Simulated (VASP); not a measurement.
# Mg (P6_3/mmc) in VASP: single point with PBEsol+D4

Aim: the single point of Mg with PBEsol+D4.

All numbers are computed with VASP 6.6.1; they aren't measurements. Logs are shortened: lines on timing, memory, paths and dates and some standing lists are left out, and cuts for length are marked.

## Step 1: The cell of the first run

It takes space group P6_3/mmc (No. 194, hexagonal). The conventional cell has a = 3.180 Å, b = 3.180 Å, c = 5.160 Å, α = 90.00°, β = 90.00°, γ = 120.00°. Within 4.2 Å of Mg (site symmetry -6m2) lie 12 Mg at 3.17 to 3.18 Å.

## Step 2: Single point, PBEsol+D4

The input, INCAR:

```
SYSTEM = Mg
  PREC = Accurate
  ENCUT = 600
  EDIFF = 1E-6
  ISMEAR = 0
  SIGMA = 0.1
  LREAL = .False.
  LASPH = .True.
  NELM = 120
  ALGO = Normal
  ISIF = 2
  LWAVE = .False.
  LCHARG = .False.
  GGA = PS
  IVDW = 13
  NBANDS = 9
  GGA_COMPAT = .False.
```

The input, KPOINTS:

```
regular mesh
0
Gamma
  6 6 4
  0 0 0
```

The input, POSCAR:

```
Mg
1.0
    3.1800000000      0.0000000000      0.0000000000
   -1.5900000000      2.7539608000      0.0000000000
    0.0000000000      0.0000000000      5.1600000000
Mg
2
Direct
    0.3333333000      0.6666667000      0.2500000000
    0.6666667000      0.3333333000      0.7500000000
```

Potentials or basis: VASP PAW PBE potentials, release 64 (Mg).

Run with:

```console
$ cat potpaw_PBE.64/Mg/POTCAR > POTCAR
$ mpirun -np 1 vasp_std > vasp.out
```

OUTCAR:

```text
SYSTEM = Mg
   PREC = Accurate
   ENCUT = 600
   EDIFF = 1E-6
   ISMEAR = 0
   LREAL = .False.
   LASPH = .True.
   NELM = 120
   ISIF = 2
   GGA = PS
   IVDW = 13

 ion  position               nearest neighbor table
   1  0.333  0.667  0.250-   2 3.17   2 3.17   2 3.17   2 3.17   2 3.17   2 3.17
   2  0.667  0.333  0.750-   1 3.17   1 3.17   1 3.17   1 3.17   1 3.17   1 3.17

  LATTYP: Found a hexagonal cell.
 ALAT       =     3.1800000000
 C/A-ratio  =     1.6226415094

  Lattice vectors:

 A1 = (   3.1800000000,   0.0000000000,   0.0000000000)
 A2 = (  -1.5900000000,   2.7539608000,   0.0000000000)
 A3 = (   0.0000000000,   0.0000000000,   5.1600000000)

Analysis of symmetry for initial positions (statically):
=====================================================================
 Subroutine PRICEL returns:
 Original cell was already a primitive cell.

 Routine SETGRP: Setting up the symmetry group for a
 hexagonal supercell.

 Subroutine GETGRP returns: Found 24 space group operations
 (whereof 12 operations were pure point group operations)
 out of a pool of 24 trial point group operations.

The static configuration has the point symmetry D_3d.
 The point group associated with its full space group is D_6h.

Analysis of symmetry for dynamics (positions and initial velocities):
=====================================================================
 Subroutine PRICEL returns:
 Original cell was already a primitive cell.

 Routine SETGRP: Setting up the symmetry group for a
 hexagonal supercell.

 Subroutine GETGRP returns: Found 24 space group operations
 (whereof 12 operations were pure point group operations)
 out of a pool of 24 trial point group operations.

The dynamic configuration has the point symmetry D_3d.
 The point group associated with its full space group is D_6h.

 Subroutine INISYM returns: Found 24 space group operations
 (whereof 12 operations are pure point group operations),
 and found     1 'primitive' translations

----------------------------------------------------------------------------------------

                                     Primitive cell

  volume of cell :      45.1892

  direct lattice vectors                    reciprocal lattice vectors
     3.180000000  0.000000000  0.000000000     0.314465409  0.181556687  0.000000000
    -1.590000000  2.753960800  0.000000000     0.000000000  0.363113375  0.000000000
     0.000000000  0.000000000  5.160000000     0.000000000  0.000000000  0.193798450

  length of vectors
     3.180000000  3.180000014  5.160000000     0.363113376  0.363113375  0.193798450

  position of ions in fractional coordinates (direct lattice)
     0.333333300  0.666666700  0.250000000
     0.666666700  0.333333300  0.750000000

  ion indices of the primitive-cell ions
   primitive index   ion index
                 1           1
                 2           2

----------------------------------------------------------------------------------------

 KPOINTS: regular mesh

Automatic generation of k-mesh.
 Grid dimensions read from file:
 generate k-points for:    6    6    4

 Generating k-lattice:

  Cartesian coordinates                     Fractional coordinates (reciprocal lattice)
     0.052410901  0.030259448  0.000000000     0.166666667  0.000000000  0.000000000
     0.000000000  0.060518896  0.000000000     0.000000000  0.166666667  0.000000000
     0.000000000  0.000000000  0.048449612     0.000000000  0.000000000  0.250000000

  Length of vectors
     0.060518896  0.060518896  0.048449612

  Shift w.r.t. Gamma in fractional coordinates (k-lattice)
     0.000000000  0.000000000  0.000000000

 Subroutine IBZKPT returns following result:
 ===========================================

 Found     21 irreducible k-points:

 Following reciprocal coordinates:
            Coordinates               Weight
  0.000000  0.000000  0.000000      1.000000
  0.166667 -0.000000  0.000000      6.000000
  0.333333 -0.000000  0.000000      6.000000
  0.500000  0.000000  0.000000      3.000000
  0.166667  0.166667  0.000000      6.000000
  0.333333  0.166667  0.000000     12.000000
[... 13 lines left out ...]
  0.333333  0.166667  0.500000     12.000000
  0.333333  0.333333  0.500000      2.000000
   k-points           NKPTS =     21   k-points in BZ     NKDIM =     21   number of bands    NBANDS=      9
   number of dos      NEDOS =    301   number of ions     NIONS =      2
   total plane-waves  NPLWV =  32928
   dimension x,y,z NGX =    28 NGY =   28 NGZ =   42
   dimension x,y,z NGXF=    56 NGYF=   56 NGZF=   84
   ions per type =               2
   NGX,Y,Z   is equivalent  to a cutoff of  14.64, 14.64, 13.53 a.u.
   NGXF,Y,Z  is equivalent  to a cutoff of  29.28, 29.28, 27.06 a.u.
 SYSTEM =  Mg
   PREC   = accura    normal or accurate (medium, high low for compatibility)
   ISTART =      0    job   : 0-new  1-cont  2-samecut
   ICHARG =      2    charge: 1-file 2-atom 10-const
   ISPIN  =      1    spin polarized calculation?
   LNONCOLLINEAR =      F non collinear calculations
   LSORBIT =      F    spin-orbit coupling
   LASPH  =      T    aspherical Exc in radial PAW
   ENCUT  =  600.0 eV  44.10 Ry    6.64 a.u.   6.35  6.35 10.31*2*pi/ulx,y,z
   NELM   =    120;   NELMIN=  2; NELMDL= -5     # of ELM steps
   EDIFF  = 0.1E-05   stopping-criterion for ELM
   LREAL  =      F    real-space projection
   EDIFFG = 0.1E-04   stopping-criterion for IOM
   NSW    =      0    number of steps for IOM
   IBRION =     -1    ionic relax: 0-MD 1-quasi-New 2-CG
   NFREE  =      0    steps in history (QN), initial steepest desc. (CG)
   ISIF   =      2    stress and relaxation
   ISYM   =      2    0-nonsym 1-usesym 2-fastsym
   POTIM  = 0.5000    time-step for ionic-motion
   TEBEG  =    0.0;   TEEND  =   0.0 temperature during run
   PSTRESS=    0.0 pullay stress
   NELECT =       4.0000    total number of electrons
   NUPDOWN=      -1.0000    fix difference up-down
   EMIN   =  10.00;   EMAX   =-10.00  energy-range for DOS
   EFERMI =   0.00;   METHOD = LEGACY
   ISMEAR =     0;   SIGMA  =   0.10  broadening in eV -4-tet -1-fermi 0-gaus
   EFERMI_NEDOS =   21; number of points for ismear=-14 and -15
   IALGO  =     38    algorithm
   IMIX   =      4    mixing-type and parameters
     AMIX     =   0.40;   BMIX     =  1.00
     AMIX_MAG =   1.60;   BMIX_MAG =  1.00
  volume/ion in A,a.u.               =      22.59       152.48
  Fermi-wavevector in a.u.,A,eV,Ry     =   0.729597  1.378739  7.242550  0.532312
  Thomas-Fermi vector in A             =   1.821359
   LORBIT       =      0    0 simple, 1 ext, 2 COOP (PROOUT), +10 PAW based schemes
   GGA     = PS    functional components
   LHFCALC =     F    Hartree Fock is set to
   AEXX    =    0.0000 exact exchange contribution
   IVDW    =    13    specifies the selected vdW correction
   LEPSILON=     F    determine dielectric tensor
   LRPA    =     F    only Hartree local field effects (RPA)
 non-spin polarized calculation
 Gauss-broadening in eV      SIGMA  =   0.10
  energy-cutoff  :      600.00
  volume of cell :       45.19
 maximum number of plane-waves:      1530
 NGX is ok and might be reduce to    28

 number of electron       4.0000000 magnetization

 Free energy of the ion-electron system (eV)
  ---------------------------------------------------
  ext. energy  EPLUGINS =         0.00000000
  ---------------------------------------------------
  free energy    TOTEN  =        -3.38497235 eV

  energy without entropy =       -3.37796147  energy(sigma->0) =       -3.38146691

 E-fermi :   2.5228     XC(G=0):  -8.5837

 val. band max:        2.4791396530   @ k =   0.1667   0.1667   0.0000
 cond. band min:       2.5405750474   @ k =   0.3333   0.1667   0.0000
 fundamental gap:      0.0614353945
 Fermi energy:         2.5227945520

 k-point     1 :       0.0000    0.0000    0.0000
  band No.  band energies     occupation
      1      -4.3229      2.00000
      2       0.9659      2.00000
      3       1.4429      2.00000
      4      13.6866      0.00000
      5      13.6866      0.00000
      6      13.8356      0.00000
      7      13.8356      0.00000
      8      14.5878      0.00000
      9      16.2534      0.00000

 k-point     2 :       0.1667   -0.0000    0.0000
  band No.  band energies     occupation
      1      -3.7717      2.00000
      2       1.4698      2.00000
      3       1.9733      2.00000
      4       8.8673      0.00000
      5      11.4597      0.00000
      6      12.0693      0.00000
      7      13.6210      0.00000
      8      14.5866      0.00000
      9      16.0702      0.00000

 k-point     3 :       0.3333   -0.0000    0.0000
  band No.  band energies     occupation
      1      -2.1378      2.00000
      2       2.9844      0.00000
      3       3.2644      0.00000
      4       4.6045      0.00000
      5       9.0935      0.00000
      6       9.2663      0.00000
      7      10.0803      0.00000
      8      11.8882      0.00000
      9      14.4969      0.00000

 k-point     4 :       0.5000    0.0000    0.0000
  band No.  band energies     occupation
      1       0.5012      2.00000
      2       0.5316      2.00000
      3       5.3573      0.00000
      4       5.6973      0.00000
      5       5.9995      0.00000
      6       6.4159      0.00000
      7       9.6221      0.00000
      8      11.0738      0.00000
      9      13.9687      0.00000

 k-point     5 :       0.1667    0.1667    0.0000
  band No.  band energies     occupation
      1      -2.6792      2.00000
      2       2.4791      1.46301
      3       2.9725      0.00000
      4       6.6535      0.00000
      5       7.1175      0.00000
      6      11.3197      0.00000
      7      12.0064      0.00000
      8      12.0519      0.00000
      9      12.9179      0.00000

 k-point     6 :       0.3333    0.1667    0.0000
  band No.  band energies     occupation
      1      -0.5333      2.00000
      2       2.5406      0.80146
      3       4.4994      0.00000
      4       4.9171      0.00000
      5       6.1031      0.00000
      6       7.5638      0.00000
      7       8.7869      0.00000
      8      10.6727      0.00000
      9      11.7405      0.00000
[... 133 lines left out ...]
 k-point    18 :       0.5000    0.0000    0.5000
  band No.  band energies     occupation
      1       1.5560      2.00000
      2       1.5560      2.00000
      3       2.2351      1.99995
      4       2.2351      1.99995
      5      10.7554      0.00000
      6      10.7554      0.00000
      7      10.8017      0.00000
      8      10.8017      0.00000
      9      12.4226      0.00000

 k-point    19 :       0.1667    0.1667    0.5000
  band No.  band energies     occupation
      1      -1.2973      2.00000
      2      -1.2973      2.00000
      3       7.6443      0.00000
      4       7.6443      0.00000
      5       8.0992      0.00000
      6       8.0992      0.00000
      7      10.0497      0.00000
      8      10.0497      0.00000
      9      16.9500      0.00000

 k-point    20 :       0.3333    0.1667    0.5000
  band No.  band energies     occupation
      1       0.8031      2.00000
      2       0.8031      2.00000
      3       3.9773      0.00000
      4       3.9773      0.00000
      5       7.1274      0.00000
      6       7.1274      0.00000
      7      11.6072      0.00000
      8      11.6072      0.00000
      9      14.3565      0.00000

 k-point    21 :       0.3333    0.3333    0.5000
  band No.  band energies     occupation
      1       2.8715      0.00000
      2       2.8715      0.00000
      3       3.3340      0.00000
      4       3.3340      0.00000
      5       4.2693      0.00000
      6       4.2693      0.00000
      7      13.7149      0.00000
      8      13.7149      0.00000
      9      13.8762      0.00000

------------------------ aborting loop because EDIFF is reached ----------------------------------------

  DFT-D4 for vdW energy calculation

  Edisp (eV):   -0.08873

  FORCE on cell =-STRESS in cart. coord.  units (eV):
  Direction    XX          YY          ZZ          XY          YZ          ZX
  --------------------------------------------------------------------------------------
  -------------------------------------------------------------------------------------
  Total      -0.15368    -0.15368    -0.07378    -0.00000     0.00000     0.00000
  in kB      -5.44869    -5.44869    -2.61596    -0.00000     0.00000     0.00000
  external pressure =       -4.50 kB  Pullay stress =        0.00 kB

 VOLUME and BASIS-vectors are now :
 -----------------------------------------------------------------------------
  energy-cutoff  :      600.00
  volume of cell :       45.19
      direct lattice vectors                 reciprocal lattice vectors
     3.180000000  0.000000000  0.000000000     0.314465409  0.181556687  0.000000000
    -1.590000000  2.753960800  0.000000000     0.000000000  0.363113375  0.000000000
     0.000000000  0.000000000  5.160000000     0.000000000  0.000000000  0.193798450

 POSITION                                       TOTAL-FORCE (eV/Angst)
 -----------------------------------------------------------------------------------
     -0.00000      1.83597      1.29000         0.000000     -0.000000      0.000000
      1.59000      0.91799      3.87000        -0.000000      0.000000      0.000000
 -----------------------------------------------------------------------------------
    total drift:                                0.000001     -0.000000      0.000000

  FREE ENERGIE OF THE ION-ELECTRON SYSTEM (eV)
  ---------------------------------------------------
  free  energy   TOTEN  =        -3.4737073333 eV

  energy  without entropy=       -3.4666964577  energy(sigma->0) =       -3.47020190
```

It took 8 s on 1 thread of Intel Xeon (Emerald Rapids), shared host; peak memory 0.17 GiB.

Results:

```yaml
Free_energy: -3.4737 eV
Pressure: -0.5 GPa
Band_gap_on_the_k_mesh: zero (bands 2 and 3 overlap by 1.54 eV)
Dispersion_energy_per_atom: -0.044 eV
```

Stress tensor (GPa, compression positive):
```
-0.54  0.00  0.00
 0.00 -0.54  0.00
 0.00  0.00 -0.26
```

Levels at points of the mesh, in eV from the Fermi level:
| k point | band 1 | band 2 | band 3 | band 4 | band 5 | band 6 |
| --- | --- | --- | --- | --- | --- | --- |
| (0.00, 0.00, 0.00) | -6.85 | -1.56 | -1.08 | 11.16 | 11.16 | 11.31 |
| (0.50, 0.00, 0.00) | -2.02 | -1.99 | 2.83 | 3.17 | 3.48 | 3.89 |
| (0.00, 0.00, 0.50) | -5.44 | -5.44 | 5.24 | 5.24 | 11.91 | 11.91 |
| (0.50, 0.00, 0.50) | -0.97 | -0.97 | -0.29 | -0.29 | 8.23 | 8.23 |

Caveat: the k points lie up to 0.38 Å⁻¹ apart, too coarse for converged energies and pressures of a metal; the PAW data sets were made with another functional, which shifts forces and pressure a little.

The gap in the log of VASP goes by the Fermi energy; the results here count the filled bands.